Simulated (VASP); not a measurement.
Write the native input for VASP 6.6.1 that does the following.

| Property | Result |
| --- | --- |
| Task | single point |
| Functional | PBE |
| Potentials or basis | VASP PAW PBE potentials, release 64 (Yb, Se) |
| Cutoff | 520 eV |
| k mesh | 10 × 10 × 10 |
| Occupations | gaussian, width 0.05 eV |
| Spin | collinear spin |
| Starting moments | [0.05, 0.0, 0.0] μB |
| Dipole correction | no |
| Further INCAR settings | ALGO = Normal; EDIFF = 1e-07; NBANDS = 29 |

The structure of YbSe2 lies in POSCAR:

```
YbSe2
1.0
    0.0000000000      3.4085997213      3.4085997213
    3.4085997213      0.0000000000      3.4085997213
    3.4085997213      3.4085997213      0.0000000000
Yb Se
1 2
Direct
    0.0000000000      0.0000000000      0.0000000000
    0.2500000000      0.2500000000      0.2500000000
    0.7500000000      0.7500000000      0.7500000000
```

These files were run (other wordings do the same):

INCAR

```
PREC = Accurate ; ENCUT = 520
EDIFF = 1E-7 ; ISMEAR = 0
SIGMA = 0.05 ; LREAL = F
LASPH = T ; NELM = 150
ALGO = Normal ; ISIF = 2
LWAVE = F ; LCHARG = T
ISPIN = 2 ; MAGMOM = 0.05 0 0
LORBIT = 11 ; LMAXMIX = 6
GGA = PE ; LELF = T
LVHAR = T ; NBANDS = 29
```

KPOINTS

```
Automatic mesh
0
Gamma
  10 10 10
```

Potentials or basis: VASP PAW PBE potentials, release 64 (Yb, Se).

Command:

```sh
$ cat potpaw_PBE.64/Yb/POTCAR potpaw_PBE.64/Se/POTCAR > POTCAR
$ mpirun -np 1 vasp_std > vasp.out
```

It gave:

```json
{
 "Pressure": "0.1 GPa",
 "Band gap on the k mesh": "zero (filled and empty bands overlap)",
 "Net moment": "0.00 μB per cell",
 "Valence electrons inside the program's atomic spheres": "Yb 22.02; Se 3.81"
}
```

Caveat: spin-orbit coupling is left out, which moves the levels of the heavy elements.

Run time: 19 min on 1 thread of Oxide Virtual Turin-like Processor, with other jobs on the host, peak memory 0.34 GiB.
